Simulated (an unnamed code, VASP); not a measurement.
FeO: VASP beside the unnamed code

```
CELL_PARAMETERS angstrom
0.00000 2.32783 2.24162
2.32783 0.00000 2.24162
2.32783 2.32783 0.00000
ATOMIC_POSITIONS crystal
Fe 0.00000 0.00000 0.00000
O 0.50000 0.50000 0.50000
```

Change from the starting cell: strain +0.080 along x and y, +0.040 along z, atoms carried along.

Alike in both runs: task single point; functional PBE; k mesh 20 × 20 × 20; occupations gaussian, width 0.15 eV; collinear spin.

|  | VASP | unnamed code |
| --- | --- | --- |
| version | VASP 6.6.1 | unnamed code |
| potentials or method | VASP PAW PBE potentials, release 64 (Fe, O) | scalar-relativistic, plane waves, PAW |
| plane-wave cutoff (eV) | 600 | 420 |
| valence electrons in the cell | 14 | 22 |

|  | VASP | unnamed code | unnamed code less VASP |
| --- | --- | --- | --- |
| gap on the k mesh at the Fermi level (eV) | none | none | - |
| pressure (GPa) | -23.1 | -22.8 | +0.34 |
| traceless stress, the component that is largest in VASP (GPa) | -0.80 | -0.86 | -0.059 |
| net moment per atom (μB) | 2.01 | 2.01 | +0.001 |
| size of the moment on the site where the two differ most (μB) | 3.64 | 3.51 | -0.137 |

Site moments also hang on the region over which each program counts them. A gap of «none» marks a metal or a gap that the smearing closes. With one functional, cell and mesh, what is left measures potentials, basis and numerics. VASP's potentials hold 14 valence electrons a cell and the unnamed code's 22, so a difference there can come from the potentials and not from the codes.

Time and hardware:

- unnamed code: 49 s of wall time on 1 thread of an Arm Neoverse V1, started by `dft run input.yaml --threads 1 --pin off --max-ram 2560MiB --backend cpu --events-out ev --progress --plain --runs-dir out`.

Each time is that of a single run on a host shared with other jobs, which can slow it. A run may also have computed things that aren't shown. The unnamed code was a development build.
